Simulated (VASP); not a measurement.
# InP (R3m) in VASP: G0W0 quasiparticle levels with PBEsol

Aim: the G0W0 quasiparticle levels of InP with PBEsol.

Everything below comes from runs of VASP 6.6.1. Logs are shortened: lines on timing, memory, paths and dates and some standing lists are left out, and cuts for length are marked.

### Step 1. The cell of the first run

The structure is trigonal, space group R3m (No. 160). Conventional cell: a = 4.166 Å, b = 4.166 Å, c = 10.080 Å, α = 90.00°, β = 90.00°, γ = 120.00°. Within 3.3 Å of In (site symmetry 3m) lie 4 P at 2.53 to 2.54 Å. Within 3.3 Å of P (site symmetry 3m) lie 4 In at 2.53 to 2.54 Å.

### Step 2. G0W0 quasiparticle levels, PBEsol

The input, POSCAR:

```
InP
1.0
   -0.0242423656      2.9219174220      2.9219174220
    2.9219174220     -0.0242423656      2.9219174220
    2.9219174220      2.9219174220     -0.0242423656
In P
1 1
Direct
   -0.0007457921     -0.0007457921     -0.0007457921
    0.2507457921      0.2507457921      0.2507457921
```

The input, INCAR.step1:

```
SYSTEM = InP
ALGO = Normal
EDIFF = 1E-8
ENCUT = 500
GGA = PS
ISMEAR = 0
LASPH = .True.
LCHARG = .False.
LREAL = .False.
LWAVE = .True.
NELM = 60
PREC = Accurate
SIGMA = 0.01
```

The input, INCAR.step2:

```
SYSTEM = InP
ALGO = Exact
EDIFF = 1E-8
ENCUT = 500
GGA = PS
ISMEAR = 0
ISTART = 1
LASPH = .True.
LCHARG = .False.
LOPTICS = .True.
LREAL = .False.
LWAVE = .True.
NBANDS = 285
NELM = 1
PREC = Accurate
SIGMA = 0.01
```

The input, INCAR.step3:

```
SYSTEM = InP
ALGO = EVGW0
EDIFF = 1E-8
ENCUT = 500
ENCUTGW = 180.0
GGA = PS
ISMEAR = 0
ISTART = 1
LASPH = .True.
LCHARG = .False.
LREAL = .False.
LWAVE = .False.
NBANDS = 285
NBANDSGW = 17
NELMGW = 1
NOMEGA = 48
PREC = Accurate
PRECFOCK = Fast
SIGMA = 0.01
```

The input, KPOINTS:

```
k-points
0
Gamma
  6 6 6
  0 0 0
```

Potentials or basis: VASP PAW PBE potentials, release 64 (In_d_GW, P_GW).

On the command line:

```
$ cat potpaw_PBE.64/In_d_GW/POTCAR potpaw_PBE.64/P_GW/POTCAR > POTCAR
$ cp INCAR.step1 INCAR
$ mpirun -np 1 vasp_std > vasp.out
$ cp INCAR.step2 INCAR
$ mpirun -np 1 vasp_std > vasp.out
$ cp INCAR.step3 INCAR
$ mpirun -np 1 vasp_std > vasp.out
```

OUTCAR:

```text
SYSTEM = InP
   EDIFF = 1E-8
   ENCUT = 500
   ENCUTGW = 180.0
   GGA = PS
   ISMEAR = 0
   ISTART = 1
   LASPH = .True.
   LREAL = .False.
   NELMGW = 1
   PREC = Accurate
   PRECFOCK = Fast

 ion  position               nearest neighbor table
   1  0.999  0.999  0.999-   2 2.53   2 2.54   2 2.54   2 2.54
   2  0.251  0.251  0.251-   1 2.53   1 2.54   1 2.54   1 2.54

  LATTYP: Found a trigonal (rhomboedric) cell.
 ALAT       =     4.1322863568
 COS(alpha) =     0.4916863453

  Lattice vectors:

 A1 = (  -0.0242423656,   2.9219174220,   2.9219174220)
 A2 = (   2.9219174220,  -0.0242423656,   2.9219174220)
 A3 = (   2.9219174220,   2.9219174220,  -0.0242423656)

Analysis of symmetry for initial positions (statically):
=====================================================================
 Subroutine PRICEL returns:
 Original cell was already a primitive cell.

 Routine SETGRP: Setting up the symmetry group for a
 trigonal (rhombohedral) supercell.

 Subroutine GETGRP returns: Found  6 space group operations
 (whereof  6 operations were pure point group operations)
 out of a pool of 12 trial point group operations.

The static configuration has the point symmetry C_3v.

Analysis of symmetry for dynamics (positions and initial velocities):
=====================================================================
 Subroutine PRICEL returns:
 Original cell was already a primitive cell.

 Routine SETGRP: Setting up the symmetry group for a
 trigonal (rhombohedral) supercell.

 Subroutine GETGRP returns: Found  6 space group operations
 (whereof  6 operations were pure point group operations)
 out of a pool of 12 trial point group operations.

The dynamic configuration has the point symmetry C_3v.

 Subroutine INISYM returns: Found  6 space group operations
 (whereof  6 operations are pure point group operations),
 and found     1 'primitive' translations

----------------------------------------------------------------------------------------

                                     Primitive cell

  volume of cell :      50.5132

  direct lattice vectors                    reciprocal lattice vectors
    -0.024242366  2.921917422  2.921917422    -0.169005489  0.170419414  0.170419414
     2.921917422 -0.024242366  2.921917422     0.170419414 -0.169005489  0.170419414
     2.921917422  2.921917422 -0.024242366     0.170419414  0.170419414 -0.169005489

  length of vectors
     4.132286357  4.132286357  4.132286357     0.294361017  0.294361017  0.294361017

  position of ions in fractional coordinates (direct lattice)
     0.999254208  0.999254208  0.999254208
     0.250745792  0.250745792  0.250745792

  ion indices of the primitive-cell ions
   primitive index   ion index
                 1           1
                 2           2

----------------------------------------------------------------------------------------

 KPOINTS: k-points

Automatic generation of k-mesh.
 Grid dimensions read from file:
 generate k-points for:    6    6    6

 Generating k-lattice:

  Cartesian coordinates                     Fractional coordinates (reciprocal lattice)
    -0.028167582  0.028403236  0.028403236     0.166666667  0.000000000 -0.000000000
     0.028403236 -0.028167582  0.028403236     0.000000000  0.166666667 -0.000000000
     0.028403236  0.028403236 -0.028167582     0.000000000  0.000000000  0.166666667

  Length of vectors
     0.049060170  0.049060170  0.049060170

  Shift w.r.t. Gamma in fractional coordinates (k-lattice)
     0.000000000  0.000000000  0.000000000

 Subroutine IBZKPT returns following result:
 ===========================================

 Found     32 irreducible k-points:

 Following reciprocal coordinates:
            Coordinates               Weight
  0.000000  0.000000  0.000000      1.000000
  0.166667  0.000000  0.000000      6.000000
  0.333333  0.000000  0.000000      6.000000
  0.500000  0.000000  0.000000      3.000000
  0.166667  0.166667  0.000000      6.000000
  0.333333  0.166667 -0.000000     12.000000
[... 16 lines left out ...]
  0.500000  0.500000  0.166667      6.000000
 -0.333333  0.500000  0.166667     12.000000
 [... further k-points ...]
   k-points           NKPTS =     32   k-points in BZ     NKDIM =    216   number of bands    NBANDS=    285
   number of dos      NEDOS =    301   number of ions     NIONS =      2
   total plane-waves  NPLWV =  27000
   dimension x,y,z NGX =    30 NGY =   30 NGZ =   30
   dimension x,y,z NGXF=    60 NGYF=   60 NGZF=   60
   ions per type =               1   1
   NGX,Y,Z   is equivalent  to a cutoff of  12.07, 12.07, 12.07 a.u.
   NGXF,Y,Z  is equivalent  to a cutoff of  24.14, 24.14, 24.14 a.u.
 SYSTEM =  InP
   PREC   = accura    normal or accurate (medium, high low for compatibility)
   ISTART =      1    job   : 0-new  1-cont  2-samecut
   ICHARG =      0    charge: 1-file 2-atom 10-const
   ISPIN  =      1    spin polarized calculation?
   LNONCOLLINEAR =      F non collinear calculations
   LSORBIT =      F    spin-orbit coupling
   LASPH  =      T    aspherical Exc in radial PAW
   ENCUT  =  500.0 eV  36.75 Ry    6.06 a.u.   7.53  7.53  7.53*2*pi/ulx,y,z
   NELM   =     60;   NELMIN=  2; NELMDL=  0     # of ELM steps
   EDIFF  = 0.1E-07   stopping-criterion for ELM
   LREAL  =      F    real-space projection
   EDIFFG = 0.1E-06   stopping-criterion for IOM
   NSW    =      0    number of steps for IOM
   IBRION =     -1    ionic relax: 0-MD 1-quasi-New 2-CG
   NFREE  =      0    steps in history (QN), initial steepest desc. (CG)
   ISIF   =      0    stress and relaxation
   ISYM   =      3    0-nonsym 1-usesym 2-fastsym
   POTIM  = 0.5000    time-step for ionic-motion
   TEBEG  =    0.0;   TEEND  =   0.0 temperature during run
   PSTRESS=    0.0 pullay stress
   NELECT =      18.0000    total number of electrons
   NUPDOWN=      -1.0000    fix difference up-down
   EMIN   =  10.00;   EMAX   =-10.00  energy-range for DOS
   EFERMI =   0.00;   METHOD = LEGACY
   ISMEAR =     0;   SIGMA  =   0.01  broadening in eV -4-tet -1-fermi 0-gaus
   EFERMI_NEDOS =   21; number of points for ismear=-14 and -15
   IALGO  =     38    algorithm
   IMIX   =      4    mixing-type and parameters
     AMIX     =   0.40;   BMIX     =  1.00
     AMIX_MAG =   1.60;   BMIX_MAG =  1.00
  volume/ion in A,a.u.               =      25.26       170.44
  Fermi-wavevector in a.u.,A,eV,Ry     =   1.160639  2.193290 18.328185  1.347084
  Thomas-Fermi vector in A             =   2.297220
   LORBIT       =      0    0 simple, 1 ext, 2 COOP (PROOUT), +10 PAW based schemes
   GGA     = PS    functional components
   LHFCALC =     T    Hartree Fock is set to
   PRECFOCK=fast      Normal, Fast or Accurate (Low or Medium for compatibility)
   ENCUT4O =  -1.0   cutoff for four orbital integrals eV
   NKREDX  =     1    reduce k-point grid by
   NKREDY  =     1    reduce k-point grid by
   NKREDZ  =     1    reduce k-point grid by
   AEXX    =    1.0000 exact exchange contribution
   HFSCREEN=    0.0000 screening length (either q_TF or 0.3 A-1)
   HFSCREENC=   0.0000 screening length for correlation (either q_TF or 0.3 A-1)
   ENCUTFOCK=  -1.0 apply spherical cutoff to Coloumb kernel
   IVDW    =     0    specifies the selected vdW correction
   LEPSILON=     F    determine dielectric tensor
   LRPA    =     F    only Hartree local field effects (RPA)
   LRPAFORCE           =     F    calculate RPA forces
   ENCUTGW             = 180.0    cutoff for response function in eV
   ENCUTGWSOFT         = 144.0    soft cutoff for Coulomb kernel in GW response function in eV
   ENCUTLF             =  -1.0    cutoff for local field effects
   NELMGW              =     1    number of iterations in solving QP/BSE equation
   NELMHF              =     1    number of iterations in the inner HF iteration
   NKREDLFX            =     1    NKREDLFY  =   1   NKREDLFZ  =   1
 non-spin polarized calculation
 Gauss-broadening in eV      SIGMA  =   0.01
  energy-cutoff  :      500.00
  volume of cell :       50.51
 maximum number of plane-waves:      1298
  NGX = 18; NGY = 18; NGZ = 18
   NGX = 15   NGY = 15   NGZ = 15
 maximum number of plane-waves:       289

 QP shifts <psi_nk| G(iteration)W_0 |psi_nk>: iteration 1
 for sc-GW calculations column KS-energies equals QP-energies in previous step
 and V_xc(KS)=  KS-energies - (<T + V_ion + V_H > + <T+V_H+V_ion>^1  + <V_x>^1)

 k-point   1 :       0.0000    0.0000    0.0000
  band No.  KS-energies  QP-energies   sigma(KS)   V_xc(KS)     V^pw_x(r,r')   Z            occupation Imag(sigma)

      1     -10.3801     -12.9132     -20.1852     -16.5675     -25.2870       0.7002       2.0000      -1.4990
      2     -10.3801     -12.9132     -20.1852     -16.5675     -25.2870       0.7002       2.0000      -1.4990
      3     -10.3801     -12.9132     -20.1852     -16.5675     -25.2870       0.7002       2.0000      -1.4990
      4     -10.2270     -12.8015     -20.3299     -16.6548     -25.3178       0.7006       2.0000      -1.5898
      5     -10.2270     -12.8015     -20.3299     -16.6548     -25.3178       0.7006       2.0000      -1.5898
      6      -7.7373      -8.2001     -12.0865     -11.3299     -18.2277       0.6118       2.0000       0.5447
[... 9 lines left out ...]
     16      13.1563      13.2985     -10.1071     -10.2995      -4.5745       0.7391       0.0000      -0.4417
     17      14.7994      14.7174      -7.9725      -7.8624      -2.2911       0.7446       0.0000      -0.5300

 k-point   2 :       0.1667    0.0000    0.0000
  band No.  KS-energies  QP-energies   sigma(KS)   V_xc(KS)     V^pw_x(r,r')   Z            occupation Imag(sigma)

      1     -10.4114     -12.8957     -20.0519     -16.4895     -25.2042       0.6974       2.0000      -1.4635
      2     -10.3678     -12.9045     -20.2033     -16.5816     -25.3005       0.7004       2.0000      -1.5025
      3     -10.3678     -12.9045     -20.2033     -16.5816     -25.3005       0.7004       2.0000      -1.5025
      4     -10.2265     -12.8023     -20.3281     -16.6544     -25.3185       0.7012       2.0000      -1.5886
      5     -10.2265     -12.8023     -20.3281     -16.6544     -25.3185       0.7012       2.0000      -1.5886
      6      -7.4254      -7.9336     -12.2804     -11.4659     -18.2614       0.6240       2.0000       0.5063
[... 9 lines left out ...]
     16      13.0694      13.0229      -8.2410      -8.1792      -2.6354       0.7511       0.0000      -0.4520
     17      14.4752      14.4223      -8.3383      -8.2677      -2.6175       0.7497       0.0000      -0.5354

 k-point   3 :       0.3333    0.0000    0.0000
  band No.  KS-energies  QP-energies   sigma(KS)   V_xc(KS)     V^pw_x(r,r')   Z            occupation Imag(sigma)
[... 421 lines left out ...]
      1     -10.5430     -12.9017     -19.7187     -16.2971     -25.0137       0.6894       2.0000      -1.3670
      2     -10.3006     -12.8563     -20.2852     -16.6439     -25.3528       0.7019       2.0000      -1.5287
      3     -10.2885     -12.8534     -20.3178     -16.6712     -25.3852       0.7034       2.0000      -1.5293
      4     -10.2622     -12.8189     -20.2564     -16.6005     -25.2658       0.6993       2.0000      -1.5717
      5     -10.1993     -12.7820     -20.3585     -16.6863     -25.3562       0.7033       2.0000      -1.5918
      6      -5.5516      -6.1609     -13.2115     -12.2928     -18.4885       0.6632       2.0000       0.3065
[... 9 lines left out ...]
     16      15.7336      15.8663     -10.5538     -10.7340      -4.1677       0.7365       0.0000      -0.7415
     17      16.5195      16.5889     -10.2661     -10.3610      -3.8037       0.7318       0.0000      -0.7738

 k-point  24 :      -0.3333    0.5000    0.1667
  band No.  KS-energies  QP-energies   sigma(KS)   V_xc(KS)     V^pw_x(r,r')   Z            occupation Imag(sigma)

      1     -10.5407     -12.8934     -19.7093     -16.2969     -25.0148       0.6894       2.0000      -1.3612
      2     -10.3080     -12.8649     -20.2887     -16.6451     -25.3559       0.7017       2.0000      -1.5302
      3     -10.2834     -12.8421     -20.2907     -16.6475     -25.3528       0.7023       2.0000      -1.5318
      4     -10.2559     -12.8188     -20.2894     -16.6286     -25.3001       0.7001       2.0000      -1.5738
      5     -10.2050     -12.7837     -20.3470     -16.6760     -25.3454       0.7024       2.0000      -1.5906
      6      -5.2796      -5.8985     -13.4321     -12.5027     -18.6393       0.6660       2.0000       0.2721
[... 9 lines left out ...]
     16      15.6270      15.7829     -10.2986     -10.5118      -3.9554       0.7313       0.0000      -0.6626
     17      15.6697      15.7118      -9.7670      -9.8242      -3.5954       0.7362       0.0000      -0.6635

 [... further k-points ...]
```

Wall time 87 min (1 thread of AMD EPYC 9R45 (Zen 5), shared host); peak memory 2.1 GiB.

What came out:

```
Quasiparticle gap                                   : 1.15 eV
Least direct quasiparticle gap                      : 1.15 eV
Band gap of the starting levels on the mesh         : 0.54 eV
Least direct gap of the starting levels on the mesh : 0.54 eV
```

Caveat: bands, screening cutoff and mesh are small and nothing is extrapolated, so the quasiparticle values aren't converged; spin-orbit coupling is left out, which moves the levels of the heavy elements.
